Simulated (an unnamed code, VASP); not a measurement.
One calculation of Lu, two programs

POSCAR

```
Lu
1.0
    5.3534576447      0.0000000000      0.0000000000
   -2.6767288223      4.6362303184      0.0000000000
    0.0000000000      0.0000000000      3.3532480202
Lu
3
Direct
    0.0000000000      0.0000000000      0.0000000000
    0.3333333333      0.6666666667      0.5000000000
    0.6666666667      0.3333333333      0.5000000000
```

INCAR.step1

```
SYSTEM = Lu
  ALGO = Normal
  EDIFF = 1E-4
  ENCUT = 520
  GGA = PE
  ISMEAR = -1
  LASPH = .True.
  LCHARG = .False.
  LREAL = .False.
  LWAVE = .True.
  NBANDS = 44
  NELM = 100
  PREC = Accurate
  SIGMA = 0.1
```

File INCAR.step2:

```
SYSTEM = Lu
  ALGO = Normal
  EDIFF = 1E-7
  ENCUT = 520
  ISIF = 2
  ISMEAR = -1
  ISTART = 1
  LASPH = .True.
  LCHARG = .False.
  LMIXTAU = .True.
  LREAL = .False.
  LWAVE = .False.
  METAGGA = R2SCAN
  NBANDS = 44
  NELM = 100
  PREC = Accurate
  SIGMA = 0.1
```

The input KPOINTS:

```
k-points
0
Gamma
  8 8 11
  0 0 0
```

Input for the unnamed code:

```yaml
crystal:
  lattice:
    - [5.3534576447, 0.0, 0.0]
    - [-2.6767288223, 4.6362303184, 0.0]
    - [0.0, 0.0, 3.3532480202]
  atoms:
    - { symbol: Lu, position: [0.0, 0.0, 0.0] }
    - { symbol: Lu, position: [0.3333333333, 0.6666666667, 0.5] }
    - { symbol: Lu, position: [0.6666666667, 0.3333333333, 0.5] }
hamiltonian:
  xc: r2scan
  pseudopotentials:
    kind: paw
    paw:
      Lu: "pseudopotentials/Lu.paw"
basis:
  ecutwfc: 500
  fft_grid_basis: typed
kpoints:
  mp_grid: { grid: [8, 8, 11], shift: [0, 0, 0] }
magnetization:
  spin_polarized: false
scf:
  occupations: { method: fermi_dirac, width: 0.1 }
  lower_state_search: "off"
output:
  stress: true
  write_density: true
  write_potential: true
  elf: true
  volumetric_format: npy
```

Alike in both runs: task single point; functional r2SCAN; k mesh 8 × 8 × 11; occupations fermi-dirac, width 0.1 eV; no spin polarisation.

|  | VASP | unnamed code |
| --- | --- | --- |
| version | VASP 6.6.1 | unnamed code |
| potentials or method | VASP PAW PBE potentials, release 64 (Lu) | plane waves (500 eV) with PAW, scalar-relativistic |
| plane-wave cutoff (eV) | 520 | 500 |
| valence electrons in the cell | 75 | 75 |

VASP gave:

| Quantity | Value |
| --- | --- |
| pressure (GPa) | 2.3 |
| traceless stress, the component that is largest in VASP (GPa) | -0.03 |

**Question.** Which values does the unnamed code return?

**Answer.** Pressure (GPa): 2.0; traceless stress, the component that is largest in VASP (GPa): 0.09.

VASP's potentials were made for PBE, not for r2SCAN.

Neither program's run includes spin-orbit coupling.

Time and hardware:

- unnamed code: 67 s of wall time on 1 thread of an Intel Xeon Platinum 8259CL (Skylake/Cascade Lake), started by `dft run input.yaml --threads 1 --pin off --max-ram 3584MiB --backend cpu --events-out ev --progress --plain --runs-dir out`.

Each run was timed once on a host shared with other jobs, which can slow it. A run may also have computed things that aren't shown. The unnamed code was a development build.
